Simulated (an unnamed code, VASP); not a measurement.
Mo in VASP and in the unnamed code

```
Mo
1.0
    -1.54977    1.54977    1.54977
     1.54977   -1.54977    1.54977
     1.54977    1.54977   -1.54977
Mo
1
Direct
  0.00000 0.00000 0.00000
```

Change from the starting cell: volume scaled by 0.96, PAW files.

Alike in both runs: task electric field gradients; functional PBE; k mesh 16 × 16 × 16; occupations fermi-dirac, width 0.05 eV; no spin polarisation.

|  | VASP | unnamed code |
| --- | --- | --- |
| version | VASP 6.6.1 | unnamed code |
| potentials or method | VASP PAW PBE potentials, release 64 (Mo_sv) | PAW with the unnamed code's default frozen-core files, scalar-relativistic |
| plane-wave cutoff (eV) | 520 | 420 |
| valence electrons in the cell | 14 | 14 |

|  | VASP | unnamed code | unnamed code less VASP |
| --- | --- | --- | --- |
| pressure (GPa) | 17.7 | 17.1 | -0.65 |

How long it took:

- unnamed code: 1.8 s of wall time on 1 thread of an Intel Xeon 6975P-C (Granite Rapids), started by `dft run input.yaml --threads 1 --pin off --max-ram 2048MiB --backend cpu --events-out ev --progress --plain --runs-dir out`.

Each time is that of a single run on a host shared with other jobs, which can slow it. A run may also have computed things that aren't shown. The unnamed code was a development build. These times show the scale of the cost.
